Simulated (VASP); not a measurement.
# BaN (P6/mmm) in VASP: a series of runs

BaN is run at these levels: PBE; tasks: single point.

Everything below comes from runs of VASP 6.6.1. Logs are shortened: lines on timing, memory, paths and dates and some standing lists are left out, and cuts for length are marked.

### Step 1. The cell of the first run

The structure is hexagonal, space group P6/mmm (No. 191). Conventional cell: a = 5.506 Å, b = 5.506 Å, c = 4.462 Å, α = 90.00°, β = 90.00°, γ = 120.00°. Ba (site symmetry 6/mmm) has 2 N at 2.23 Å within 3.0 Å. Within 3.0 Å of N (site symmetry 6/mmm) lie 2 Ba at 2.23 Å.

The cell was generated, and may not be a known phase.

### Step 2. Single point, PBE, collinear spin, ferromagnetic start

Contents of INCAR:

```
SYSTEM = BaN
ALGO = Normal
EDIFF = 1E-6
ENCUT = 600
GGA = PE
GGA_COMPAT = .FALSE.
ISIF = 2
ISMEAR = 0
ISPIN = 2
LASPH = .TRUE.
LCHARG = .FALSE.
LORBIT = 11
LREAL = .FALSE.
LWAVE = .FALSE.
MAGMOM = 0 1
NBANDS = 18
NELM = 200
PREC = Accurate
SIGMA = 0.1
```

Contents of KPOINTS:

```
k-points
0
G
  6 6 4
  0 0 0
```

Contents of POSCAR:

```
BaN
1.0
    5.5057719605      0.0000000000      0.0000000000
   -2.7528859802      4.7681383852      0.0000000000
    0.0000000000      0.0000000000      4.4618897056
Ba N
1 1
Direct
    0.0000000000      0.0000000000      0.5000000000
    0.0000000000      0.0000000000      0.0000000000
```

Potentials or basis: VASP PAW PBE potentials, release 64 (Ba_sv, N).

Launch:

```console
$ cat potpaw_PBE.64/Ba_sv/POTCAR potpaw_PBE.64/N/POTCAR > POTCAR
$ mpirun -np 1 vasp_std > vasp.out
```

OUTCAR:

```text
SYSTEM = BaN
   EDIFF = 1E-6
   ENCUT = 600
   GGA = PE
   ISIF = 2
   ISMEAR = 0
   ISPIN = 2
   LASPH = .TRUE.
   LORBIT = 11
   LREAL = .FALSE.
   NELM = 200
   PREC = Accurate

 ion  position               nearest neighbor table
   1  0.000  0.000  0.500-   2 2.23   2 2.23
   2  0.000  0.000  0.000-   1 2.23   1 2.23

  LATTYP: Found a hexagonal cell.
 ALAT       =     5.5057719605
 C/A-ratio  =     0.8104021993

  Lattice vectors:

 A1 = (   5.5057719605,   0.0000000000,   0.0000000000)
 A2 = (  -2.7528859802,   4.7681383852,   0.0000000000)
 A3 = (   0.0000000000,   0.0000000000,   4.4618897056)

Analysis of symmetry for initial positions (statically):
=====================================================================
 Subroutine PRICEL returns:
 Original cell was already a primitive cell.

 Routine SETGRP: Setting up the symmetry group for a
 hexagonal supercell.

 Subroutine GETGRP returns: Found 24 space group operations
 (whereof 24 operations were pure point group operations)
 out of a pool of 24 trial point group operations.

The static configuration has the point symmetry D_6h.

Analysis of symmetry for dynamics (positions and initial velocities):
=====================================================================
 Subroutine PRICEL returns:
 Original cell was already a primitive cell.

 Routine SETGRP: Setting up the symmetry group for a
 hexagonal supercell.

 Subroutine GETGRP returns: Found 24 space group operations
 (whereof 24 operations were pure point group operations)
 out of a pool of 24 trial point group operations.

The dynamic configuration has the point symmetry D_6h.

Analysis of structural, dynamic, and magnetic symmetry:
=====================================================================
 Subroutine PRICEL returns:
 Original cell was already a primitive cell.

 Routine SETGRP: Setting up the symmetry group for a
 hexagonal supercell.

 Subroutine GETGRP returns: Found 24 space group operations
 (whereof 24 operations were pure point group operations)
 out of a pool of 24 trial point group operations.

The overall configuration has the point symmetry D_6h.

 Subroutine INISYM returns: Found 24 space group operations
 (whereof 24 operations are pure point group operations),
 and found     1 'primitive' translations

----------------------------------------------------------------------------------------

[... 112 lines left out ...]
   LORBIT       =     11    0 simple, 1 ext, 2 COOP (PROOUT), +10 PAW based schemes
   GGA     = PE    functional components
   LHFCALC =     F    Hartree Fock is set to
   AEXX    =    0.0000 exact exchange contribution
   IVDW    =     0    specifies the selected vdW correction
   LEPSILON=     F    determine dielectric tensor
   LRPA    =     F    only Hartree local field effects (RPA)
 spin polarized calculation
 Gauss-broadening in eV      SIGMA  =   0.10
  energy-cutoff  :      600.00
  volume of cell :      117.13
 maximum number of plane-waves:      3942
 NGX is ok and might be reduce to    48

 number of electron      15.0000002 magnetization       0.5126145

 Free energy of the ion-electron system (eV)
  ---------------------------------------------------
  ext. energy  EPLUGINS =         0.00000000
  ---------------------------------------------------
  free energy    TOTEN  =        -8.09491406 eV

  energy without entropy =       -8.09312541  energy(sigma->0) =       -8.09401974

 E-fermi :  -0.5428     XC(G=0):  -5.3008

 val. band max:       -0.6056684580   @ k =   0.0000   0.0000   0.0000
 cond. band min:      -0.3206548362   @ k =   0.0000   0.0000   0.2500
 fundamental gap:      0.2850136218
 Fermi energy:        -0.5428010003

 spin component 1

 k-point     1 :       0.0000    0.0000    0.0000
  band No.  band energies     occupation
      1     -28.1731      1.00000
      2     -14.0206      1.00000
      3     -13.5069      1.00000
      4     -13.5069      1.00000
      5     -12.7901      1.00000
      6      -0.8942      1.00000
[... 417 lines left out ...]
      4     -13.4731      1.00000
      5      -8.1619      1.00000
      6      -3.4261      1.00000
[... 10 lines left out ...]
     17       7.5600      0.00000
     18       7.5600      0.00000
 Fermi energy:        -0.5428010003

 spin component 2

 k-point     1 :       0.0000    0.0000    0.0000
  band No.  band energies     occupation
      1     -28.0920      1.00000
      2     -13.7627      1.00000
      3     -13.4545      1.00000
      4     -13.4545      1.00000
      5     -12.1181      1.00000
      6      -0.6135      0.84126
[... 418 lines left out ...]
      5      -7.7874      1.00000
      6      -2.3714      1.00000
[... 10 lines left out ...]
     17       7.6135      0.00000
     18       7.6135      0.00000

------------------------ aborting loop because EDIFF is reached ----------------------------------------

  FORCE on cell =-STRESS in cart. coord.  units (eV):
  Direction    XX          YY          ZZ          XY          YZ          ZX
  --------------------------------------------------------------------------------------
  -------------------------------------------------------------------------------------
  Total        0.2505914      0.2505914      3.5339557      0.0000000     -0.0000000     -0.0000000
  in kB        3.4276058      3.4276058     48.3376779      0.0000000     -0.0000000     -0.0000000
  external PRESSURE =      18.3976299 kB  Pullay stress =       0.0000000 kB

 VOLUME and BASIS-vectors are now :
 -----------------------------------------------------------------------------
  energy-cutoff  :      600.00
  volume of cell :      117.13
      direct lattice vectors                 reciprocal lattice vectors
     5.505771960  0.000000000  0.000000000     0.181627573  0.104862728  0.000000000
    -2.752885980  4.768138385  0.000000000     0.000000000  0.209725457  0.000000000
     0.000000000  0.000000000  4.461889706     0.000000000  0.000000000  0.224120287

 POSITION                                       TOTAL-FORCE (eV/Angst)
 -----------------------------------------------------------------------------------
      0.00000      0.00000      2.23094        -0.000000      0.000000      0.000000
      0.00000      0.00000      0.00000         0.000000      0.000000      0.000000
 -----------------------------------------------------------------------------------
    total drift:                                0.000000      0.000000      0.000000

  FREE ENERGIE OF THE ION-ELECTRON SYSTEM (eV)
  ---------------------------------------------------
  free  energy   TOTEN  =        -8.0949140634 eV

  energy  without entropy=       -8.0931254103  energy(sigma->0) =       -8.09401974

 total charge

# of ion       s       p       d       tot
------------------------------------------
    1        1.997   5.539   0.668   8.204
    2        1.318   2.243   0.000   3.560
--------------------------------------------------
tot          3.315   7.782   0.668  11.764

 magnetization (x)

# of ion       s       p       d       tot
------------------------------------------
    1        0.004   0.047   0.073   0.124
    2        0.021   0.310   0.000   0.331
--------------------------------------------------
tot          0.025   0.357   0.073   0.455
```

OSZICAR:

```text
N       E                     dE             d eps       ncg     rms          rms(c)
DAV:   1     0.100781241335E+03    0.10078E+03   -0.57724E+03  1512   0.730E+02
DAV:   2    -0.310445521605E+01   -0.10389E+03   -0.91114E+02  2156   0.153E+02
DAV:   3    -0.128898086114E+02   -0.97854E+01   -0.96906E+01  1864   0.505E+01
DAV:   4    -0.132599265780E+02   -0.37012E+00   -0.36985E+00  2158   0.792E+00
DAV:   5    -0.132619120510E+02   -0.19855E-02   -0.19854E-02  1838   0.688E-01    0.138E+01
DAV:   6    -0.844214304393E+01    0.48198E+01   -0.14064E+01  1888   0.186E+01    0.684E+00
DAV:   7    -0.821680277314E+01    0.22534E+00   -0.69952E-01  1634   0.442E+00    0.335E+00
DAV:   8    -0.805446183079E+01    0.16234E+00   -0.32076E-01  1836   0.341E+00    0.104E+00
DAV:   9    -0.807543451817E+01   -0.20973E-01   -0.33062E-02  1580   0.126E+00    0.583E-01
DAV:  10    -0.808344628969E+01   -0.80118E-02   -0.29163E-03  1620   0.340E-01    0.351E-01
DAV:  11    -0.809336841767E+01   -0.99221E-02   -0.87729E-03  1598   0.445E-01    0.128E-01
DAV:  12    -0.809444302280E+01   -0.10746E-02   -0.93562E-04  1720   0.167E-01    0.950E-02
DAV:  13    -0.809483441626E+01   -0.39139E-03   -0.47894E-04  1576   0.108E-01    0.286E-02
DAV:  14    -0.809489943012E+01   -0.65014E-04   -0.12138E-04  1654   0.593E-02    0.933E-03
DAV:  15    -0.809490776597E+01   -0.83359E-05   -0.10146E-05  1802   0.183E-02    0.747E-03
DAV:  16    -0.809491314638E+01   -0.53804E-05   -0.61651E-06  1570   0.112E-02    0.316E-03
DAV:  17    -0.809491406338E+01   -0.91700E-06   -0.20294E-06  1576   0.731E-03
   1 F= -.80949141E+01 E0= -.80940197E+01  d E =-.178865E-02  mag=     0.5126
```

stdout:

```text
POSCAR found type information on POSCAR BaN
 POSCAR found :  2 types and       2 ions
 scaLAPACK will be used
 LDA part: xc-table for (Slater+PW92), standard interpolation
 POSCAR, INCAR and KPOINTS ok, starting setup
 FFT: planning ... GRIDC
 FFT: planning ... GRID_SOFT
 FFT: planning ... GRID
 WAVECAR not read
 entering main loop
```

It took 1.7 min on 1 thread of Intel Xeon (Emerald Rapids), shared host; peak memory 0.37 GiB.

What came out:

```yaml
Free_energy: -8.0949 eV
Pressure: 1.8 GPa
Net_moment: 0.51 μB per cell
Site_moments: Ba +0.12; N +0.33 μB
Valence_electrons_inside_the_program's_atomic_spheres: Ba 8.20; N 3.56
```

Stress tensor (GPa, compression positive):
```
0.34 0.00 0.00
0.00 0.34 0.00
0.00 0.00 4.83
```

Levels at points of the mesh, in eV from the Fermi level:
Spin up:
```
           k point  band 5  band 6  band 7  band 8  band 9  band 10  band 11  band 12
(0.00, 0.00, 0.00)  -12.25   -0.35   -0.35   -0.09    1.95     2.69     2.69     4.58
(0.50, 0.00, 0.00)  -12.24   -0.63   -0.40    1.24    1.95     2.60     3.87     3.95
(0.00, 0.00, 0.50)   -7.62   -2.89   -1.51   -1.51    1.05     2.92     3.13     3.13
(0.50, 0.00, 0.50)   -7.62   -2.88   -1.78   -1.57    2.08     3.52     4.19     4.54
```
Spin down:
| k point | band 3 | band 4 | band 5 | band 6 | band 7 | band 8 | band 9 | band 10 | band 11 | band 12 |
| --- | --- | --- | --- | --- | --- | --- | --- | --- | --- | --- |
| (0.00, 0.00, 0.00) | -12.91 | -12.91 | -11.58 | -0.07 | -0.07 | -0.06 | 2.72 | 2.72 | 3.16 | 4.63 |
| (0.50, 0.00, 0.00) | -12.95 | -12.92 | -11.57 | -0.41 | -0.13 | 1.27 | 2.69 | 3.16 | 3.91 | 3.99 |
| (0.00, 0.00, 0.50) | -12.85 | -12.85 | -7.25 | -1.84 | -1.28 | -1.28 | 1.09 | 2.92 | 3.17 | 3.17 |
| (0.50, 0.00, 0.50) | -12.89 | -12.86 | -7.24 | -1.83 | -1.57 | -1.34 | 2.12 | 3.56 | 4.23 | 4.58 |

Caveat: spin-orbit coupling is left out, which moves the levels of the heavy elements.

### Step 3. Single point, PBE

Contents of INCAR:

```
SYSTEM = BaN
PREC = Accurate
ENCUT = 600
EDIFF = 1E-6
ISMEAR = 0
SIGMA = 0.1
LREAL = .False.
LASPH = .True.
NELM = 120
ALGO = Normal
ISIF = 2
LWAVE = .False.
LCHARG = .False.
GGA = PE
NBANDS = 14
GGA_COMPAT = .False.
```

Contents of KPOINTS:

```
Automatic mesh
0
Gamma
  6 6 4
  0 0 0
```

POSCAR is that of step 2.

Potentials or basis: VASP PAW PBE potentials, release 64 (Ba_sv, N).

Launch:

```console
$ cat potpaw_PBE.64/Ba_sv/POTCAR potpaw_PBE.64/N/POTCAR > POTCAR
$ mpirun -np 1 vasp_std > vasp.out
```

It took 44 s on 1 thread of Intel Xeon 8481C, shared host; peak memory 0.27 GiB.

It converged, with:

* Free energy: -8.0036 eV
* Pressure: 1.5 GPa
* Band gap on the k mesh: zero (an odd number of electrons rules out a gap without spin polarisation)

Stress tensor (GPa, compression positive):
```
0.31 0.00 0.00
0.00 0.31 0.00
0.00 0.00 3.74
```

Levels at points of the mesh, in eV from the Fermi level:
| k point | band 4 | band 5 | band 6 | band 7 | band 8 | band 9 | band 10 | band 11 |
| --- | --- | --- | --- | --- | --- | --- | --- | --- |
| (0.00, 0.00, 0.00) | -13.01 | -12.02 | -0.29 | -0.29 | -0.13 | 2.41 | 2.65 | 2.65 |
| (0.50, 0.00, 0.00) | -13.02 | -12.01 | -0.59 | -0.34 | 1.21 | 2.41 | 2.58 | 3.84 |
| (0.00, 0.00, 0.50) | -12.95 | -7.53 | -2.50 | -1.47 | -1.47 | 1.01 | 2.88 | 3.10 |
| (0.50, 0.00, 0.50) | -12.96 | -7.53 | -2.49 | -1.75 | -1.53 | 2.05 | 3.47 | 4.16 |

Caveat: spin-orbit coupling is left out, which moves the levels of the heavy elements; an odd number of electrons without spin polarisation forces a metal; a magnetic or distorted state may lie lower.

The gap in the log of VASP goes by the Fermi energy; the results here count the filled bands.